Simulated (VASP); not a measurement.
**CsH (zincblende type): relaxation of cell and atoms with PBE**

The system is CsH (zincblende type).

```xyz
2
Lattice="0.0000 2.8389 2.8389 2.8389 0.0000 2.8389 2.8389 2.8389 0.0000" Properties=species:S:1:pos:R:3 pbc="T T T"
Cs    0.0000    0.0000    0.0000
H     1.4195    1.4195    1.4195
```

```
Program                : VASP 6.6.1
Task                   : relaxation of cell and atoms
Functional             : PBE
Potentials or basis    : VASP PAW PBE potentials, release 64 (Cs_sv, H)
Cutoff                 : 600 eV
k mesh                 : 11 × 11 × 11
Occupations            : fermi-dirac, width 0.05 eV
Spin                   : no spin polarisation
Dipole correction      : no
Further INCAR settings : ALGO = Normal; EDIFF = 1e-06; IBRION = 2; EDIFFG = -0.005; NSW = 100; ISIF = 3
```

- Relaxed volume: 42.31 Å³/atom
- Relaxed cell: a = 4.928 Å, b = 4.928 Å, c = 4.928 Å, α = 60.00°, β = 60.00°, γ = 60.00°
- Space group after relaxing (to 0.05 Å): F-43m (No. 216)
- Energy gained by relaxing: 461.1 meV/atom
- Ionic steps: 5
- Pressure after relaxing: 0.0 GPa
- Band gap on the k mesh: 2.88 eV, indirect (least direct gap 2.92 eV)

The path:
```tsv
step	energy change (eV)	largest force (eV/Å)	pressure (GPa)	volume (Å³)
1	0.0000	0.0000	11.84	45.76
2	-0.6034	0.0000	5.01	57.90
3	-0.8885	0.0000	1.14	74.35
4	-0.9200	0.0000	0.25	81.96
5	-0.9221	0.0000	0.01	84.61
```

Final structure:
```xyz
2
Lattice="0.0000 3.4845 3.4845 3.4845 0.0000 3.4845 3.4845 3.4845 0.0000" Properties=species:S:1:pos:R:3 pbc="T T T"
Cs    0.0000    0.0000    0.0000
H     1.7422    1.7422    1.7422
```

Levels at points of the mesh, in eV from the valence-band top:
| k point | band 3 | band 4 | band 5 | band 6 | band 7 | band 8 |
| --- | --- | --- | --- | --- | --- | --- |
| (0.00, 0.00, 0.00) | -7.78 | -7.78 | -1.06 | 4.23 | 5.09 | 5.09 |

It used 160 s of CPU time on 1 thread of AMD EPYC 7R13 Processor (Zen 3) (shared host).

Caveat: the volume moved by over 15 % at a fixed basis, so the end points are rough; spin-orbit coupling is left out, which moves the levels of the heavy elements. A k mesh can miss the band edges.
